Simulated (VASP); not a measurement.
A run of VASP 6.6.1 is set up as follows.

The input POSCAR:

```
Al15N15O
1.0
    6.2595139128      0.0000000578      0.0000000000
   -3.1297570064      5.4208980350      0.0000000000
    0.0000000000      0.0000000000     10.0348065929
Al O N
15 1 15
Direct
    0.3329488947      0.1674328933      0.2522640480
    0.3287629836      0.1712145416      0.7486265185
    0.1646385985      0.3352904917      0.9978082713
    0.3360141771      0.6666932551      0.2544204827
    0.1691601987      0.8324239754      0.4994491601
    0.3300127175      0.6653614638      0.7467072548
    0.1664138987      0.8351848181      1.0012378006
    0.8330986320      0.1641516285      0.2543819965
    0.6673700674      0.3304450010      0.4994394873
    0.8347143164      0.1700032272      0.7467638790
    0.6647801653      0.3337025127      1.0012861406
    0.8333313193      0.6669881168      0.2503624886
    0.6679116761      0.8318309315      0.5033739700
    0.8324524608      0.6676022811      0.7496321035
    0.6652682389      0.8347848863      0.9990941715
    0.3435809744      0.1566612540      0.4340190927
    0.1680885237      0.3320920374      0.1908152100
    0.3314353097      0.1682107236      0.9413034893
    0.1651021979      0.3350721507      0.7041628271
    0.3536830807      0.7002324813      0.4373866036
    0.1680071557      0.8333513273      0.1908837990
    0.3313139362      0.6719635218      0.9406680014
    0.1672761522      0.8371670734      0.6887553340
    0.7987249189      0.1454107593      0.4371142623
    0.6673000773      0.3328005910      0.1908190412
    0.8279326799      0.1687319694      0.9407675446
    0.6631253417      0.3328582842      0.6887963379
    0.8338896307      0.6660061756      0.4399942237
    0.6692348649      0.8308488398      0.1873099712
    0.8318244775      0.6682198841      0.9398842078
    0.6673576884      0.8325804378      0.6936233154
```

File INCAR.step1:

```
PREC = Accurate
ENCUT = 520
ISMEAR = -1
SIGMA = 0.01
LREAL = Auto
LASPH = True
NELM = 150
ISPIN = 2
MAGMOM = 0 0 0 0 0 0 0 0 0 0 0 0 0 0 0 0 0.01 0.01 0.18 0.29 0 0.01 0 0.28 0 0.01 0 0.01 0 0 0
NUPDOWN = 1.0
NELECT = 127.0
NBANDS = 88
GGA = PE
ALGO = Normal
EDIFF = 1E-4
LWAVE = True
LCHARG = False
```

Contents of INCAR.step2:

```
PREC = Accurate
ENCUT = 520
EDIFF = 1E-6
ISMEAR = -1
SIGMA = 0.01
LREAL = Auto
LASPH = True
NELM = 150
ALGO = Normal
ISIF = 2
LWAVE = False
LCHARG = False
ISPIN = 2
MAGMOM = 0 0 0 0 0 0 0 0 0 0 0 0 0 0 0 0 0.01 0.01 0.18 0.29 0 0.01 0 0.28 0 0.01 0 0.01 0 0 0
LORBIT = 11
NUPDOWN = 1.0
METAGGA = R2SCAN
LMIXTAU = True
NELECT = 127.0
NBANDS = 88
ISTART = 1
```

KPOINTS

```
Automatic mesh
0
Gamma
  1 1 1
  0.25 0.25 0.25
```

Potentials or basis: VASP PAW PBE potentials, release 64 (Al, O, N).

Launch:

```bash
$ cat potpaw_PBE.64/Al/POTCAR potpaw_PBE.64/O/POTCAR potpaw_PBE.64/N/POTCAR > POTCAR
$ cp INCAR.step1 INCAR
$ mpirun -np 1 vasp_std > vasp.out
$ cp INCAR.step2 INCAR
$ mpirun -np 1 vasp_std > vasp.out
```

Task: What does it give for the largest force?

Result: 0.500 eV/Å.

Forces on the atoms (eV/Å):
```
Al   0.084 -0.046 -0.003
Al  -0.133  0.089  0.002
Al  -0.113  0.068 -0.202
Al   0.097 -0.044 -0.217
Al  -0.246  0.251  0.168
Al   0.107 -0.380  0.062
Al  -0.059  0.099 -0.072
Al   0.119 -0.069 -0.233
Al  -0.330  0.112  0.175
Al   0.386  0.098  0.059
Al  -0.122 -0.002 -0.090
Al   0.106 -0.043 -0.030
Al   0.171 -0.118  0.331
Al   0.138 -0.078  0.002
Al  -0.172  0.095 -0.055
O    0.411 -0.259 -0.120
N   -0.210  0.110  0.135
N    0.261 -0.126  0.149
N   -0.190  0.097  0.208
N    0.046  0.052 -0.219
N   -0.173  0.063  0.090
N    0.196 -0.046  0.109
N   -0.145  0.049 -0.031
N   -0.016 -0.028 -0.197
N   -0.165  0.078  0.096
N    0.145 -0.150  0.096
N   -0.133  0.087 -0.036
N    0.099 -0.065 -0.083
N   -0.160  0.094  0.102
N    0.181 -0.104  0.032
N   -0.180  0.113 -0.230
```

Caveat: the k points lie up to 0.58 Å⁻¹ apart; the cell carries a net charge on a neutralising background, which shifts energy and pressure; the PAW data sets were made with another functional, which shifts forces and pressure a little; the total moment is fixed, so each spin has its own Fermi level and the state may be an excited one.

Run time: the r2SCAN single point behind this (31 atoms in its input) took 23 min of wall time on one MPI rank of AMD EPYC 9R45 (Zen 5). The host was shared with other jobs.
